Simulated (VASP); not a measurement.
Write the native input for VASP 6.6.1 that does the following.

```
Task                               : single point
Functional                         : r2SCANh
Potentials or basis                : VASP PAW PBE potentials, release 64 (Ca_sv, O_h)
Cutoff                             : 1100 eV
k mesh                             : 5 × 5 × 5
Occupations                        : fermi-dirac, width 0.05 eV
Spin                               : no spin polarisation
Dipole correction                  : no
Grid for exact exchange (PRECFOCK) : Normal
Further INCAR settings             : ALGO = Normal; EDIFF = 1e-06; NBANDS = 15
Share of exact exchange            : 0.1
```

CaO:

```
Ca O
1.0
     0.00000    2.40356    2.40356
     2.40356    0.00000    2.40356
     2.40356    2.40356    0.00000
Ca O
1 1
Direct
  0.00000 0.00000 0.00000
  0.50000 0.50000 0.50000
```

These files were run (other wordings do the same):

POSCAR

```
CaO
1.0
    0.0000000000      2.4035556960      2.4035556960
    2.4035556960      0.0000000000      2.4035556960
    2.4035556960      2.4035556960      0.0000000000
Ca O
1 1
Direct
    0.0000000000      0.0000000000      0.0000000000
    0.5000000000      0.5000000000      0.5000000000
```

INCAR.step1

```
SYSTEM = CaO
PREC     = Accurate       ! precision mode
ENCUT    = 1100           ! plane-wave cutoff, eV
EDIFF    = 1E-5           ! SCF threshold, eV
ISMEAR   = -1             ! smearing method
SIGMA    = 0.05           ! smearing width, eV
LREAL    = .False.        ! projectors in reciprocal space
LASPH    = .True.         ! aspherical terms in the spheres
NELM     = 120            ! most SCF steps
ALGO     = Normal         ! electronic algorithm
ISIF     = 2              ! what is computed and relaxed
LWAVE    = .True.         ! write WAVECAR
NBANDS   = 15             ! bands
GGA      = PE             ! functional
GGA_COMPAT= .False.
```

INCAR.step2

```
SYSTEM = CaO
PREC     = Accurate       ! precision mode
ENCUT    = 1100           ! plane-wave cutoff, eV
EDIFF    = 1E-6           ! SCF threshold, eV
ISMEAR   = -1             ! smearing method
SIGMA    = 0.05           ! smearing width, eV
LREAL    = .False.        ! projectors in reciprocal space
LASPH    = .True.         ! aspherical terms in the spheres
NELM     = 120            ! most SCF steps
ALGO     = Normal         ! electronic algorithm
ISIF     = 2              ! what is computed and relaxed
LWAVE    = .False.        ! write WAVECAR
LCHARG   = .True.         ! write CHGCAR
METAGGA  = R2SCAN         ! meta-GGA
LHFCALC  = .True.         ! exact exchange
AEXX     = 0.1            ! exact-exchange fraction
LMIXTAU  = .True.       
PRECFOCK = Normal       
LELF     = .True.         ! ELF
LVHAR    = .True.       
NBANDS   = 15             ! bands
ISTART   = 1            
GGA_COMPAT= .False.
```

KPOINTS

```
regular mesh
0
Gamma
  5 5 5
  0 0 0
```

Potentials or basis: VASP PAW PBE potentials, release 64 (Ca_sv, O_h).

Command:

```sh
$ cat potpaw_PBE.64/Ca_sv/POTCAR potpaw_PBE.64/O_h/POTCAR > POTCAR
$ cp INCAR.step1 INCAR
$ mpirun -np 1 vasp_std > vasp.out
$ cp INCAR.step2 INCAR
$ mpirun -np 1 vasp_std > vasp.out
```

It gave:

```json
{
 "Pressure": "-0.3 GPa",
 "Band gap on the k mesh": "5.27 eV (least direct gap 5.67 eV)"
}
```

Caveat: the k points lie up to 0.45 Å⁻¹ apart; the PAW data sets were made with another functional, which shifts forces and pressure a little; an odd mesh through Γ misses points on the zone boundary, where band edges can lie.

Run time: 32 min on 1 thread of Intel(R) Xeon(R) Platinum 8375C CPU @ 2.90GHz (Ice Lake) (shared host), peak memory 0.28 GiB.
